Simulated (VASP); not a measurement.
Al4Ni3Pd: single point with PBE

Al4Ni3Pd:

```
CELL_PARAMETERS angstrom
4.14396 0.00000 0.00000
0.00000 4.14396 0.00000
0.00000 0.00000 5.94591
ATOMIC_POSITIONS crystal
Al 0.50000 0.00000 0.73919
Al 0.50000 0.00000 0.26081
Al 0.00000 0.50000 0.73919
Al 0.00000 0.50000 0.26081
Ni 0.00000 0.00000 0.50000
Ni 0.00000 0.00000 0.00000
Ni 0.50000 0.50000 0.50000
Pd 0.50000 0.50000 0.00000
```

- Program: VASP 6.6.1
- Task: single point
- Functional: PBE
- Potentials or basis: VASP PAW PBE potentials, release 64 (Al, Ni, Pd)
- Cutoff: 520 eV
- k mesh: 4 × 4 × 4
- Occupations: gaussian, width 0.1 eV
- Spin: collinear spin, ferromagnetic start
- Starting moments: [0.0, 0.0, 0.0, 0.0, 2.0, 2.0, 2.0, 1.0] μB
- Dipole correction: no
- Further INCAR settings: ALGO = Normal; EDIFF = 1e-06; NBANDS = 40

```
Pressure                                              : 0.1 GPa
Largest force                                         : 0.091 eV/Å
Band gap on the k mesh                                : zero (filled and empty bands overlap)
Net moment                                            : 0.00 μB per cell
Valence electrons inside the program's atomic spheres : Al 0.78; Ni 9.43, 9.33 (each value once); Pd 9.81
```

Forces on the atoms (eV/Å):
```
Al   0.000  0.000 -0.091
Al   0.000  0.000  0.091
Al   0.000  0.000 -0.091
Al   0.000  0.000  0.091
Ni   0.000  0.000  0.000
Ni   0.000  0.000  0.000
Ni   0.000  0.000  0.000
Pd   0.000  0.000  0.000
```

Stress tensor (GPa, compression positive):
```
 0.27  0.00  0.00
 0.00  0.27  0.00
 0.00  0.00 -0.29
```

Levels at points of the mesh, in eV from the Fermi level:
Spin up:
```
           k point  band 22  band 23  band 24  band 25  band 26  band 27  band 28  band 29  band 30  band 31
(0.00, 0.00, 0.00)    -0.98    -0.96    -0.85    -0.60     1.80     2.21     2.27     2.27     2.58     2.92
(0.50, 0.00, 0.00)    -1.57    -1.23    -1.02    -0.57    -0.47     1.12     1.28     2.53     3.00     4.94
(0.50, 0.50, 0.00)    -1.74    -1.37    -1.37    -1.04    -0.89    -0.55    -0.49     1.67     1.77     2.53
(0.00, 0.00, 0.50)    -0.85    -0.40    -0.40     0.09     0.09     0.61     0.95     1.65     2.26     2.37
(0.50, 0.00, 0.50)    -1.85    -1.83    -1.76     2.11     2.19     2.26     2.31     2.36     2.63     2.86
(0.50, 0.50, 0.50)    -1.74    -1.59    -1.59    -0.62    -0.58    -0.57    -0.50     4.44     4.57     4.57
```
Spin down:
| k point | band 23 | band 24 | band 25 | band 26 | band 27 | band 28 | band 29 | band 30 |
| --- | --- | --- | --- | --- | --- | --- | --- | --- |
| (0.00, 0.00, 0.00) | -0.96 | -0.85 | -0.60 | 1.80 | 2.21 | 2.27 | 2.27 | 2.58 |
| (0.50, 0.00, 0.00) | -1.23 | -1.02 | -0.57 | -0.47 | 1.12 | 1.28 | 2.53 | 3.00 |
| (0.50, 0.50, 0.00) | -1.37 | -1.37 | -1.04 | -0.89 | -0.55 | -0.49 | 1.67 | 1.77 |
| (0.00, 0.00, 0.50) | -0.40 | -0.40 | 0.09 | 0.09 | 0.61 | 0.95 | 1.65 | 2.26 |
| (0.50, 0.00, 0.50) | -1.83 | -1.76 | 2.11 | 2.19 | 2.26 | 2.31 | 2.36 | 2.63 |
| (0.50, 0.50, 0.50) | -1.59 | -1.59 | -0.62 | -0.58 | -0.57 | -0.50 | 4.44 | 4.57 |

It took 2.8 min on 1 thread of Intel(R) Xeon(R) 6975P-C (Granite Rapids), on a shared host, peak memory 0.31 GiB.

Caveat: the k points lie up to 0.38 Å⁻¹ apart, too coarse for converged energies and pressures of a metal; the moments typed at the start vanished in this run.
